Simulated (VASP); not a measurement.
A run of VASP 6.6.1 is set up as follows.

The input INCAR:

```
SYSTEM = Cu
PREC     = Accurate       ! precision mode
ENCUT    = 600            ! plane-wave cutoff, eV
EDIFF    = 1E-6           ! SCF threshold, eV
ISMEAR   = -1             ! smearing method
SIGMA    = 1.0            ! smearing width, eV
LREAL    = .False.        ! projectors in reciprocal space
LASPH    = .True.         ! aspherical terms in the spheres
NELM     = 120            ! most SCF steps
ALGO     = Normal         ! electronic algorithm
ISIF     = 2              ! what is computed and relaxed
LWAVE    = .False.        ! write WAVECAR
LCHARG   = .True.         ! write CHGCAR
GGA      = PE             ! functional
LELF     = .True.         ! ELF
LVHAR    = .True.       
NBANDS   = 12             ! bands
GGA_COMPAT= .False.
```

The input KPOINTS:

```
regular mesh
0
Gamma
  18 18 18
  0 0 0
```

File POSCAR:

```
Cu
1.0
    0.0000000000      1.8668574636      1.8668574636
    1.8668574636      0.0000000000      1.8668574636
    1.8668574636      1.8668574636      0.0000000000
Cu
1
Direct
    0.0000000000      0.0000000000      0.0000000000
```

Potentials or basis: VASP PAW PBE potentials, release 64 (Cu).

The run is started by

```sh
$ cat potpaw_PBE.64/Cu/POTCAR > POTCAR
$ mpirun -np 1 vasp_std > vasp.out
```

Estimate the band gap on the k mesh.

zero (an odd number of electrons rules out a gap without spin polarisation).

Predict the pressure.

0.6 GPa.

Caveat: so wide a smearing shifts energies and pressures.

The PBE single point behind this needed 35 s on one MPI rank of Intel Xeon 8481C. The host was shared with other jobs, which can slow a run.
